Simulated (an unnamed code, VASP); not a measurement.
ZnSe: VASP beside the unnamed code

The input INCAR:

```
SYSTEM = ZnSe
  PREC = Accurate
  ENCUT = 400
  EDIFF = 1E-6
  ISMEAR = 0
  SIGMA = 0.05
  LREAL = .False.
  LASPH = .True.
  NELM = 120
  ALGO = Normal
  ISIF = 2
  LWAVE = .False.
  LCHARG = .False.
  LDIPOL = .True.
  IDIPOL = 3
  DIPOL = 0.5 0.5 0.357
  GGA = PE
  IVDW = 12
  NBANDS = 26
  GGA_COMPAT = .False.
  NELMDL = -8
```

Contents of KPOINTS:

```
Automatic mesh
0
Gamma
  9 9 1
  0 0 0
```

The input POSCAR:

```
ZnSe
1.0
    4.0653987105      0.0000000000      0.0000000000
   -2.0326993553      3.5207385598      0.0000000000
    0.0000000000      0.0000000000     18.0124956059
Zn Se
2 2
Direct
    0.3333333333      0.6666666667      0.2640526836
    0.6666666667      0.3333333333      0.4642607992
    0.6666666667      0.3333333333      0.2498265703
    0.3333333333      0.6666666667      0.4500346859
```

Input for the unnamed code:

```yaml
crystal:
  lattice:
    - [4.0653987105, 0.0, 0.0]
    - [-2.0326993553, 3.5207385598, 0.0]
    - [0.0, 0.0, 18.0124956059]
  atoms:
    - { symbol: Zn, position: [0.3333333333, 0.6666666667, 0.2640526836] }
    - { symbol: Se, position: [0.6666666667, 0.3333333333, 0.2498265703] }
    - { symbol: Zn, position: [0.6666666667, 0.3333333333, 0.4642607992] }
    - { symbol: Se, position: [0.3333333333, 0.6666666667, 0.4500346859] }
basis:
  ecutwfc: 420
kpoints:
  mp_grid: { grid: [9, 9, 1] }
hamiltonian:
  xc: pbe
  pseudopotentials: { kind: paw, paw: { folder: soft_1 } }
  dispersion: d3bj
scf:
  occupations: { method: gaussian, width: 0.05 }
output:
  forces: true
  eigenvalues: true
efield:
  axis: 3
  dipole_correction: true
  ramp_width: 0.04
```

Alike in both runs: task single point; functional PBE; dispersion D3(BJ); k mesh 9 × 9 × 1; occupations gaussian, width 0.05 eV; no spin polarisation.

|  | VASP | unnamed code |
| --- | --- | --- |
| version | VASP 6.6.1 | unnamed code |
| potentials or method | VASP PAW PBE potentials, release 64 (Zn, Se), cutoff 400 eV | scalar-relativistic, plane waves, PAW |
| valence electrons in the cell | 36 | 56 |

|  | VASP | unnamed code | unnamed code less VASP |
| --- | --- | --- | --- |
| gap on the k mesh at the Fermi level (eV) | 1.20 | 1.20 | -0.002 |
| least direct gap on the mesh (eV) | 1.20 | 1.20 | -0.002 |
| rms of the force components (eV/Å) | 0.083 | 0.083 | -0.0006 |

VASP's potentials hold 36 valence electrons a cell and the unnamed code's 56, so a difference there can come from the potentials and not from the codes.

Run times:

- unnamed code: 13 s of wall time on 1 thread of an Arm Neoverse V2, started by `dft run input.yaml --threads 1 --pin off --max-ram 3072MiB --backend cpu --events-out ev --progress --plain --runs-dir out`.

Each run was timed once on a host shared with other jobs, which can slow it. A run may also have computed things that aren't shown. The unnamed code was a development build.
